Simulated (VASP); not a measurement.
GaN, 2 atoms in the cell. The structure is monoclinic, space group Cm (No. 8). The conventional cell has a = 5.571 Å, b = 3.216 Å, c = 3.216 Å, α = 90.00°, β = 125.26°, γ = 90.00°. Within 1.8 Å of Ga (site symmetry m) lie 1 N at 1.35 Å. N (site symmetry m) has 1 Ga at 1.35 Å within 1.8 Å.  This cell differs from its parent crystal: atom 2 (N) moved by (-0.450, +0.450) A along [1 1 0] and z.

| Quantity | Value |
| --- | --- |
| Program | VASP 6.6.1 |
| Task | single point |
| Functional | PBE |
| Potentials or basis | VASP PAW PBE potentials, release 64 (Ga_d, N) |
| Cutoff | 520 eV |
| k mesh | 10 × 10 × 10 |
| Occupations | gaussian, width 0.05 eV |
| Spin | no spin polarisation |
| Dipole correction | no |
| Further INCAR settings | ALGO = Normal; EDIFF = 1e-06; NBANDS = 16 |

Potentials or basis: VASP PAW PBE potentials, release 64 (Ga_d, N).

Run with:

```sh
$ cat potpaw_PBE.64/Ga_d/POTCAR potpaw_PBE.64/N/POTCAR > POTCAR
$ mpirun -np 1 vasp_std > vasp.out
```

Hardware: 1 thread of Intel Xeon 8259CL (shared host).

**Question.** How long does it take, and how much memory?

**Answer.** Run time: 2 min on 1 thread of Intel Xeon 8259CL, on a shared host, peak memory 0.22 GiB. Counts: scf iterations 13, k points 282.
